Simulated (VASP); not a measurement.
A run of VASP 6.6.1 is set up as follows.

The input INCAR:

```
PREC = Accurate
ENCUT = 520
EDIFF = 1E-6
ISMEAR = 1
SIGMA = 0.2
LREAL = False
LASPH = True
NELM = 120
ALGO = Normal
ISIF = 2
LWAVE = False
LCHARG = False
LDIPOL = True
IDIPOL = 3
DIPOL = 0.5 0.5 0.308
GGA = PE
NBANDS = 19
GGA_COMPAT = False
NELMDL = -8
```

KPOINTS

```
regular mesh
0
Gamma
  6 6 1
```

Contents of POSCAR:

```
CrSeO
1.0
    3.0216951281      0.0000000000      0.0000000000
   -1.5108475640      2.6168647435      0.0000000000
    0.0000000000      0.0000000000     29.2326615688
Cr O Se
1 1 1
Direct
    0.0000000000      0.0000000000      0.3193333038
    0.3333333333      0.6666666667      0.3447612051
    0.6666666667      0.3333333333      0.2595299081
```

Potentials or basis: VASP PAW PBE potentials, release 64 (Cr_pv, O, Se).

Run with:

```sh
$ cat potpaw_PBE.64/Cr_pv/POTCAR potpaw_PBE.64/O/POTCAR potpaw_PBE.64/Se/POTCAR > POTCAR
$ mpirun -np 1 vasp_std > vasp.out
```

(1) Predict the band gap on the k mesh.

(2) Predict the largest force.

## Answers

(1) zero (bands 12 and 13 overlap by 0.65 eV).

(2) 0.396 eV/Å.

Caveat: the k points lie up to 0.40 Å⁻¹ apart, too coarse for converged energies and pressures of a metal; the run has no spin polarisation; semilocal functionals often make such compounds metallic where correlation or magnetic order opens a gap, which also shifts bond lengths.

The PBE single point behind this (3 atoms in its input) took 80 s (wall time) on one MPI rank of AMD EPYC (Zen 4). The host was shared, so the time is rough.
